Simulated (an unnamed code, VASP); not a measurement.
# One calculation of Co, two programs

Contents of INCAR:

```
PREC = Accurate
ENCUT = 690
EDIFF = 1E-6
ISMEAR = -1
SIGMA = 0.05
LREAL = False
LASPH = True
NELM = 200
ALGO = Normal
ISIF = 2
LWAVE = False
LCHARG = False
ISPIN = 2
MAGMOM = -0.337 -0.337
LORBIT = 11
LMAXMIX = 4
GGA = PS
NBANDS = 28
GGA_COMPAT = False
```

Contents of KPOINTS:

```
regular mesh
0
Gamma
  13 13 13
```

The input POSCAR:

```
Co
1.0
    0.0000000000      2.3923993362      2.3923993362
    2.3923993362      0.0000000000      2.3923993362
    2.3923993362      2.3923993362      0.0000000000
Co
2
Direct
    0.1250000000      0.1250000000      0.1250000000
    0.8750000000      0.8750000000      0.8750000000
```

Input for the unnamed code:

```yaml
crystal:
  lattice:
    - [0.0, 2.3923993362, 2.3923993362]
    - [2.3923993362, 0.0, 2.3923993362]
    - [2.3923993362, 2.3923993362, 0.0]
  atoms:
    - { symbol: Co, position: [0.125, 0.125, 0.125], spin: -0.337 }
    - { symbol: Co, position: [0.875, 0.875, 0.875], spin: -0.337 }
hamiltonian:
  xc: pbesol
  pseudopotentials:
    kind: paw
    paw:
      Co: "pseudopotentials/Co.paw"
basis:
  ecutwfc: 420
  fft_grid_basis: typed
kpoints:
  mp_grid: { grid: [13, 13, 13], shift: [0, 0, 0] }
magnetization:
  spin_polarized: true
scf:
  occupations: { method: fermi_dirac, width: 0.05 }
  lower_state_search: "off"
output:
  stress: true
  write_density: true
  write_potential: true
  elf: true
  volumetric_format: npy
```

Alike in both runs: task single point; functional PBEsol; k mesh 13 × 13 × 13; occupations fermi-dirac, width 0.05 eV; collinear spin.

|  | VASP | unnamed code |
| --- | --- | --- |
| version | VASP 6.6.1 | unnamed code |
| potentials or method | VASP PAW PBE potentials, release 64 (Co_sv) | plane waves (420 eV) with PAW, scalar-relativistic |
| plane-wave cutoff (eV) | 690 | 420 |
| valence electrons in the cell | 34 | 34 |

VASP gave:

| Item | Value |
| --- | --- |
| pressure (GPa) | 5.5 |
| net moment per atom (μB) | 0.22 |
| size of the moment on the site where the two differ most (μB) | 0.22 |

Which values does the unnamed code return?

Pressure (GPa): 6.3; net moment per atom (μB): 0.21; size of the moment on the site where the two differ most (μB): 0.21.

VASP's potentials were made for PBE, not for PBEsol, and the unnamed code warns of the same on its side. Site moments also hang on the region over which each program counts them.
